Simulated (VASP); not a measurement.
# BaMg2InSb2 (P1) in VASP: a series of runs

Runs on BaMg2InSb2. Level: PBE. Tasks: single point.

Program: VASP 6.6.1. These are calculated values, not measurements. Logs are shortened: lines on timing, memory, paths and dates and some standing lists are left out, and cuts for length are marked.

**1. The cell of the first run**

The typed cell holds 6 atoms: a = 5.145 Å, b = 5.223 Å, c = 8.433 Å, α = 91.88°, β = 89.86°, γ = 57.88°.

**2. Single point, PBE**

Input file INCAR:

```
ALGO = Normal ; EDIFF = 1E-6
ENCUT = 520 ; GGA = PE
GGA_COMPAT = F ; ISIF = 2
ISMEAR = 0 ; LASPH = T
LCHARG = F ; LREAL = F
LWAVE = F ; NBANDS = 28
NELM = 120 ; PREC = Accurate
SIGMA = 0.1
```

Input file KPOINTS:

```
k-points
0
Gamma
  3 3 2
```

Input file POSCAR:

```
BaMg2InSb2
1.0
    2.4688160000      4.5136870000      0.0072960000
   -2.5472150000      4.5589510000     -0.0838150000
    0.1547180000     -0.0750190000      8.4313340000
Mg Sb Ba In
2 2 1 1
Direct
    0.3471870173      0.3016416382      0.6351054314
    0.6307142852      0.6611874657      0.3555249663
    0.3425346962      0.3051189831      0.2766485605
    0.6608225340      0.6638242352      0.7274189431
    1.0009016199      0.9818352327      0.9958989813
    0.0297113960      0.8879361997      0.4513465601
```

Potentials or basis: VASP PAW PBE potentials, release 64 (Mg, Sb, Ba_sv, In_d).

Started as:

```console
cat potpaw_PBE.64/Mg/POTCAR potpaw_PBE.64/Sb/POTCAR potpaw_PBE.64/Ba_sv/POTCAR potpaw_PBE.64/In_d/POTCAR > POTCAR
mpirun -np 1 vasp_std > vasp.out
```

OUTCAR:

```text
EDIFF = 1E-6
   ENCUT = 520
   GGA = PE
   ISIF = 2
   ISMEAR = 0
   LASPH = T
   LREAL = F
   NELM = 120
   PREC = Accurate

 ion  position               nearest neighbor table
   1  0.347  0.302  0.635-   4 2.96   3 3.02   4 3.07   6 3.07   4 3.15   6 3.33   2 3.63   6 3.64
                             5 4.19
   2  0.631  0.661  0.356-   6 2.77   6 2.97   3 2.97   3 2.99   4 3.14   3 3.16   6 3.55   1 3.63
                             5 4.14   5 4.18
   3  0.343  0.305  0.277-   6 2.92   2 2.97   2 2.99   1 3.02   2 3.16   6 3.39   6 3.67   5 3.68
                             5 3.80   5 3.89
   4  0.661  0.664  0.727-   1 2.96   1 3.07   2 3.14   1 3.15   6 3.59   5 3.62   6 3.68   5 3.72
                             5 3.85
   5  0.001  0.982  0.996-   4 3.62   3 3.68   4 3.72   3 3.80   4 3.85   6 3.88   3 3.89   2 4.14
                             2 4.18   1 4.19
   6  0.030  0.888  0.451-   2 2.77   3 2.92   2 2.97   1 3.07   1 3.33   3 3.39   2 3.55   4 3.59
                             1 3.64   3 3.67   4 3.68   5 3.88

  LATTYP: Found a triclinic cell.
 ALAT       =     5.0170625905
 B/A-ratio  =     2.4445861260
 C/A-ratio  =     1.0410404314
 COS(alpha) =     0.0022670347
 COS(beta)  =     0.4957613654
 COS(gamma) =     0.6321635093

  Lattice vectors:

 A1 = (   5.0160310000,  -0.0452640000,   0.0911110000)
 A2 = (   7.6395650000,   4.3934040000,   8.5297410000)
 A3 = (   2.5472150000,  -4.5589510000,   0.0838150000)

Analysis of symmetry for initial positions (statically):
=====================================================================
 Subroutine PRICEL returns:
 Original cell was already a primitive cell.

 Routine SETGRP: Setting up the symmetry group for a
 triclinic supercell.

 Subroutine GETGRP returns: Found  1 space group operations
 (whereof  1 operations were pure point group operations)
 out of a pool of  2 trial point group operations.

The static configuration has the point symmetry C_1 .

Analysis of symmetry for dynamics (positions and initial velocities):
=====================================================================
 Subroutine PRICEL returns:
 Original cell was already a primitive cell.

 Routine SETGRP: Setting up the symmetry group for a
 triclinic supercell.

 Subroutine GETGRP returns: Found  1 space group operations
 (whereof  1 operations were pure point group operations)
 out of a pool of  2 trial point group operations.

The dynamic configuration has the point symmetry C_1 .

 Subroutine INISYM returns: Found  1 space group operations
 (whereof  1 operations are pure point group operations),
 and found     1 'primitive' translations

----------------------------------------------------------------------------------------

                                     Primitive cell

  volume of cell :     191.7565

  direct lattice vectors                    reciprocal lattice vectors
     2.468816000  4.513687000  0.007296000     0.200419571  0.111930784 -0.002681851
    -2.547215000  4.558951000 -0.083815000    -0.198465004  0.108545400  0.004607702
     0.154718000 -0.075019000  8.431334000    -0.002146351  0.000982180  0.118653319

  length of vectors
     5.144752279  5.222965004  8.433087129     0.229572858  0.226255812  0.118676795

  position of ions in fractional coordinates (direct lattice)
     0.347187017  0.301641638  0.635105431
     0.630714285  0.661187466  0.355524966
     0.342534696  0.305118983  0.276648561
     0.660822534  0.663824235  0.727418943
     0.000901620  0.981835233  0.995898981
     0.029711396  0.887936200  0.451346560

  ion indices of the primitive-cell ions
   primitive index   ion index
                 1           1
                 2           2
                 3           3
                 4           4
                 5           5
                 6           6

----------------------------------------------------------------------------------------

 KPOINTS: k-points

Automatic generation of k-mesh.
 Grid dimensions read from file:
 generate k-points for:    3    3    2

 Generating k-lattice:

  Cartesian coordinates                     Fractional coordinates (reciprocal lattice)
     0.066806524  0.037310261 -0.000893950     0.333333333  0.000000000  0.000000000
    -0.066155001  0.036181800  0.001535901    -0.000000000  0.333333333 -0.000000000
    -0.001073176  0.000491090  0.059326659    -0.000000000 -0.000000000  0.500000000

  Length of vectors
     0.076524286  0.075418604  0.059338397

  Shift w.r.t. Gamma in fractional coordinates (k-lattice)
     0.000000000  0.000000000  0.000000000

 Subroutine IBZKPT returns following result:
 ===========================================

 Found     10 irreducible k-points:

 Following reciprocal coordinates:
            Coordinates               Weight
  0.000000  0.000000  0.000000      1.000000
  0.333333 -0.000000  0.000000      2.000000
  0.000000  0.333333  0.000000      2.000000
  0.333333  0.333333  0.000000      2.000000
 -0.333333  0.333333 -0.000000      2.000000
 -0.000000  0.000000  0.500000      1.000000
  0.333333 -0.000000  0.500000      2.000000
  0.000000  0.333333  0.500000      2.000000
  0.333333  0.333333  0.500000      2.000000
 -0.333333  0.333333  0.500000      2.000000
   k-points           NKPTS =     10   k-points in BZ     NKDIM =     10   number of bands    NBANDS=     28
   number of dos      NEDOS =    301   number of ions     NIONS =      6
   total plane-waves  NPLWV = 102400
   dimension x,y,z NGX =    40 NGY =   40 NGZ =   64
   dimension x,y,z NGXF=    80 NGYF=   80 NGZF=  128
   ions per type =               2   2   1   1
   NGX,Y,Z   is equivalent  to a cutoff of  12.93, 12.73, 12.62 a.u.
   NGXF,Y,Z  is equivalent  to a cutoff of  25.85, 25.46, 25.23 a.u.
 SYSTEM =  unknown system
   PREC   = accura    normal or accurate (medium, high low for compatibility)
   ISTART =      0    job   : 0-new  1-cont  2-samecut
   ICHARG =      2    charge: 1-file 2-atom 10-const
   ISPIN  =      1    spin polarized calculation?
   LNONCOLLINEAR =      F non collinear calculations
   LSORBIT =      F    spin-orbit coupling
   LASPH  =      T    aspherical Exc in radial PAW
   ENCUT  =  520.0 eV  38.22 Ry    6.18 a.u.   9.57  9.71 15.68*2*pi/ulx,y,z
   NELM   =    120;   NELMIN=  2; NELMDL= -5     # of ELM steps
   EDIFF  = 0.1E-05   stopping-criterion for ELM
   LREAL  =      F    real-space projection
   EDIFFG = 0.1E-04   stopping-criterion for IOM
   NSW    =      0    number of steps for IOM
   IBRION =     -1    ionic relax: 0-MD 1-quasi-New 2-CG
   NFREE  =      0    steps in history (QN), initial steepest desc. (CG)
   ISIF   =      2    stress and relaxation
   ISYM   =      2    0-nonsym 1-usesym 2-fastsym
   POTIM  = 0.5000    time-step for ionic-motion
   TEBEG  =    0.0;   TEEND  =   0.0 temperature during run
   PSTRESS=    0.0 pullay stress
   NELECT =      37.0000    total number of electrons
   NUPDOWN=      -1.0000    fix difference up-down
   EMIN   =  10.00;   EMAX   =-10.00  energy-range for DOS
   EFERMI =   0.00;   METHOD = LEGACY
   ISMEAR =     0;   SIGMA  =   0.10  broadening in eV -4-tet -1-fermi 0-gaus
   EFERMI_NEDOS =   21; number of points for ismear=-14 and -15
   IALGO  =     38    algorithm
   IMIX   =      4    mixing-type and parameters
     AMIX     =   0.40;   BMIX     =  1.00
     AMIX_MAG =   1.60;   BMIX_MAG =  1.00
  volume/ion in A,a.u.               =      31.96       215.67
  Fermi-wavevector in a.u.,A,eV,Ry     =   0.946002  1.787685 12.176123  0.894920
  Thomas-Fermi vector in A             =   2.073958
   LORBIT       =      0    0 simple, 1 ext, 2 COOP (PROOUT), +10 PAW based schemes
   GGA     = PE    functional components
   LHFCALC =     F    Hartree Fock is set to
   AEXX    =    0.0000 exact exchange contribution
   IVDW    =     0    specifies the selected vdW correction
   LEPSILON=     F    determine dielectric tensor
   LRPA    =     F    only Hartree local field effects (RPA)
 non-spin polarized calculation
 Gauss-broadening in eV      SIGMA  =   0.10
  energy-cutoff  :      520.00
  volume of cell :      191.76
 maximum number of plane-waves:      5187
 NGX is ok and might be reduce to    40
   NGX = 19   NGY = 19   NGZ = 31

 number of electron      37.0000003 magnetization

 Free energy of the ion-electron system (eV)
  ---------------------------------------------------
  ext. energy  EPLUGINS =         0.00000000
  ---------------------------------------------------
  free energy    TOTEN  =       -18.36795392 eV

  energy without entropy =      -18.35308981  energy(sigma->0) =      -18.36052186

 E-fermi :   4.7147     XC(G=0):  -8.7148

 val. band max:        4.6366726019   @ k =   0.3333   0.3333   0.5000
 cond. band min:       4.7303435715   @ k =   0.0000   0.3333   0.5000
 fundamental gap:      0.0936709696
 Fermi energy:         4.7147437421

 k-point     1 :       0.0000    0.0000    0.0000
  band No.  band energies     occupation
      1     -24.3027      2.00000
      2     -10.2178      2.00000
      3     -10.2010      2.00000
      4     -10.1656      2.00000
      5     -10.1409      2.00000
      6     -10.1267      2.00000
[... 20 lines left out ...]
     27       6.6776      0.00000
     28       7.8410      0.00000

 k-point     2 :       0.3333   -0.0000    0.0000
  band No.  band energies     occupation
      1     -24.2988      2.00000
      2     -10.2178      2.00000
      3     -10.1946      2.00000
      4     -10.1723      2.00000
      5     -10.1391      2.00000
      6     -10.1279      2.00000
[... 20 lines left out ...]
     27       8.0997      0.00000
     28       8.3378      0.00000

 k-point     3 :       0.0000    0.3333    0.0000
  band No.  band energies     occupation
      1     -24.2992      2.00000
      2     -10.2241      2.00000
      3     -10.1954      2.00000
      4     -10.1706      2.00000
      5     -10.1378      2.00000
      6     -10.1251      2.00000
[... 20 lines left out ...]
     27       8.0381      0.00000
     28       8.4095      0.00000

 k-point     4 :       0.3333    0.3333    0.0000
  band No.  band energies     occupation
      1     -24.2998      2.00000
      2     -10.2140      2.00000
      3     -10.2043      2.00000
      4     -10.1659      2.00000
      5     -10.1416      2.00000
      6     -10.1267      2.00000
[... 20 lines left out ...]
     27       7.9489      0.00000
     28       8.4988      0.00000

 k-point     5 :      -0.3333    0.3333   -0.0000
  band No.  band energies     occupation
      1     -24.2976      2.00000
      2     -10.2182      2.00000
      3     -10.1977      2.00000
      4     -10.1711      2.00000
      5     -10.1400      2.00000
      6     -10.1258      2.00000
[... 20 lines left out ...]
     27       8.1659      0.00000
     28       8.6075      0.00000

 k-point     6 :      -0.0000    0.0000    0.5000
  band No.  band energies     occupation
      1     -24.3027      2.00000
      2     -10.2178      2.00000
      3     -10.2012      2.00000
      4     -10.1660      2.00000
      5     -10.1439      2.00000
      6     -10.1277      2.00000
[... 20 lines left out ...]
     27       7.3104      0.00000
     28       7.4919      0.00000

 k-point     7 :       0.3333   -0.0000    0.5000
  band No.  band energies     occupation
      1     -24.2988      2.00000
      2     -10.2179      2.00000
      3     -10.1949      2.00000
      4     -10.1727      2.00000
      5     -10.1416      2.00000
      6     -10.1299      2.00000
[... 20 lines left out ...]
     27       8.4823      0.00000
     28       8.9074      0.00000

 k-point     8 :       0.0000    0.3333    0.5000
  band No.  band energies     occupation
      1     -24.2992      2.00000
      2     -10.2241      2.00000
      3     -10.1960      2.00000
      4     -10.1710      2.00000
      5     -10.1402      2.00000
      6     -10.1269      2.00000
[... 20 lines left out ...]
     27       8.6287      0.00000
     28       8.9446      0.00000

 k-point     9 :       0.3333    0.3333    0.5000
  band No.  band energies     occupation
      1     -24.2998      2.00000
      2     -10.2141      2.00000
      3     -10.2046      2.00000
      4     -10.1662      2.00000
      5     -10.1435      2.00000
      6     -10.1296      2.00000
[... 20 lines left out ...]
     27       8.4026      0.00000
     28       8.8021      0.00000

 k-point    10 :      -0.3333    0.3333    0.5000
  band No.  band energies     occupation
      1     -24.2976      2.00000
      2     -10.2182      2.00000
      3     -10.1981      2.00000
      4     -10.1714      2.00000
      5     -10.1418      2.00000
      6     -10.1287      2.00000
[... 20 lines left out ...]
     27       8.3280      0.00000
     28       8.5388      0.00000

------------------------ aborting loop because EDIFF is reached ----------------------------------------

  FORCE on cell =-STRESS in cart. coord.  units (eV):
  Direction    XX          YY          ZZ          XY          YZ          ZX
  --------------------------------------------------------------------------------------
  -------------------------------------------------------------------------------------
  Total        1.3332159      0.1302613     -2.7978196      0.6921042     -0.1010091     -0.7560488
  in kB       11.1393804      1.0883686    -23.3765414      5.7827185     -0.8439584     -6.3169924
  external PRESSURE =      -3.7162641 kB  Pullay stress =       0.0000000 kB

 VOLUME and BASIS-vectors are now :
 -----------------------------------------------------------------------------
  energy-cutoff  :      520.00
  volume of cell :      191.76
      direct lattice vectors                 reciprocal lattice vectors
     2.468816000  4.513687000  0.007296000     0.200419571  0.111930784 -0.002681851
    -2.547215000  4.558951000 -0.083815000    -0.198465004  0.108545400  0.004607702
     0.154718000 -0.075019000  8.431334000    -0.002146351  0.000982180  0.118653319

 POSITION                                       TOTAL-FORCE (eV/Angst)
 -----------------------------------------------------------------------------------
      0.18706      2.89462      5.33204         0.075038     -0.066522      0.351824
     -0.07206      5.83450      2.94673         0.696505      0.264403      0.014855
      0.11125      2.91636      2.30944         0.251963     -0.347886     -0.593834
      0.05309      5.95452      6.08230         0.329230     -0.188954     -0.232582
     -2.34464      4.40550      8.31447        -0.042548      0.033492     -0.252590
     -2.11858      4.14831      3.73125        -1.310187      0.305467      0.712326
 -----------------------------------------------------------------------------------
    total drift:                                0.000562     -0.000489     -0.000243

  FREE ENERGIE OF THE ION-ELECTRON SYSTEM (eV)
  ---------------------------------------------------
  free  energy   TOTEN  =       -18.3679539159 eV

  energy  without entropy=      -18.3530898114  energy(sigma->0) =      -18.36052186
```

Run time: 35 s. Hardware: 1 thread of Intel Xeon 8481C, shared host; peak memory 0.34 GiB.

Results:

| Item | Value |
| --- | --- |
| Free energy | -18.3680 eV |
| Pressure | -0.4 GPa |
| Largest force | 1.522 eV/Å |
| Band gap on the k mesh | zero (an odd number of electrons rules out a gap without spin polarisation) |

Forces in eV/Å, atoms in the order of the input:
```
Mg   0.075 -0.067  0.352
Mg   0.697  0.264  0.015
Sb   0.252 -0.348 -0.594
Sb   0.329 -0.189 -0.233
Ba  -0.043  0.033 -0.253
In  -1.310  0.305  0.712
```

Levels at points of the mesh, in eV from the Fermi level:
| k point | band 14 | band 15 | band 16 | band 17 | band 18 | band 19 | band 20 | band 21 | band 22 | band 23 |
| --- | --- | --- | --- | --- | --- | --- | --- | --- | --- | --- |
| (0.00, 0.00, 0.00) | -2.23 | -2.07 | -1.62 | -1.44 | -1.27 | -0.79 | -0.14 | 0.53 | 0.70 | 1.26 |
| (0.00, 0.00, 0.50) | -2.57 | -2.02 | -1.90 | -1.65 | -1.50 | -0.47 | -0.23 | 0.39 | 1.13 | 1.77 |

Caveat: the k points lie up to 0.47 Å⁻¹ apart, too coarse for converged energies and pressures of a metal; spin-orbit coupling is left out, which moves the levels of the heavy elements; forces of over 1 eV/Å act on the atoms, so gaps and moduli don't describe the material at rest.

**3. Single point, PBE**

Input file INCAR:

```
SYSTEM = BaMg2InSb2
ALGO     = Normal         ! electronic algorithm
EDIFF    = 1E-6           ! SCF threshold, eV
ENCUT    = 520            ! plane-wave cutoff, eV
GGA      = PE             ! functional
GGA_COMPAT= .FALSE.      
ISIF     = 2              ! what is computed and relaxed
ISMEAR   = 0              ! smearing method
LASPH    = .TRUE.         ! aspherical terms in the spheres
LCHARG   = .FALSE.        ! write CHGCAR
LREAL    = .FALSE.        ! projectors in reciprocal space
LWAVE    = .FALSE.        ! write WAVECAR
NBANDS   = 28             ! bands
NELM     = 120            ! most SCF steps
PREC     = Accurate       ! precision mode
SIGMA    = 0.1            ! smearing width, eV
```

Input file KPOINTS:

```
k-points
0
G
  3 3 2
  0 0 0
```

Input file POSCAR:

```
BaMg2InSb2
1.0
    2.4688160000      4.5136870000      0.0072960000
   -2.5472150000      4.5589510000     -0.0838150000
    0.1547180000     -0.0750190000      8.4313340000
Mg Sb Ba In
2 2 1 1
Direct
    0.3425283505      0.3132369718      0.6281844451
    0.6331404488      0.6749258998      0.3641599920
    0.3390582698      0.3124033638      0.2786298489
    0.6631541020      0.6644039811      0.7249662565
    1.0002723264      0.9847716842      0.9967481601
    0.0321506298      0.8707217466      0.4504679772
```

Potentials or basis: VASP PAW PBE potentials, release 64 (Mg, Sb, Ba_sv, In_d).

Started as:

```console
cat potpaw_PBE.64/Mg/POTCAR potpaw_PBE.64/Sb/POTCAR potpaw_PBE.64/Ba_sv/POTCAR potpaw_PBE.64/In_d/POTCAR > POTCAR
mpirun -np 1 vasp_std > vasp.out
```

It took 75 s on 1 thread of Intel Xeon 8481C, shared host; peak memory 0.34 GiB.

It converged, with:

| Property | Result |
| --- | --- |
| Free energy | -18.1632 eV |
| Pressure | 0.3 GPa |
| Largest force | 2.056 eV/Å |
| Band gap on the k mesh | zero (an odd number of electrons rules out a gap without spin polarisation) |

Forces on the atoms (eV/Å):
```
Mg   0.315 -0.175  0.656
Mg   0.594 -0.153 -0.127
Sb   0.585 -0.439 -0.996
Sb   0.229 -0.174 -0.062
Ba  -0.047  0.051 -0.262
In  -1.676  0.890  0.790
```

Stress tensor (GPa, compression positive):
```
 1.67  0.43 -0.75
 0.43  0.85  0.18
-0.75  0.18 -1.49
```

Levels at points of the mesh, in eV from the Fermi level:
| k point | band 15 | band 16 | band 17 | band 18 | band 19 | band 20 | band 21 | band 22 |
| --- | --- | --- | --- | --- | --- | --- | --- | --- |
| (0.00, 0.00, 0.00) | -2.12 | -1.64 | -1.42 | -1.38 | -0.81 | -0.27 | 0.49 | 0.75 |
| (0.00, 0.00, 0.50) | -2.12 | -1.95 | -1.71 | -1.50 | -0.52 | -0.31 | 0.48 | 1.17 |

Caveat: the k points lie up to 0.47 Å⁻¹ apart, too coarse for converged energies and pressures of a metal; spin-orbit coupling is left out, which moves the levels of the heavy elements; forces of over 1 eV/Å act on the atoms, so gaps and moduli don't describe the material at rest.

The gap in the log of VASP goes by the Fermi energy; the results here count the filled bands.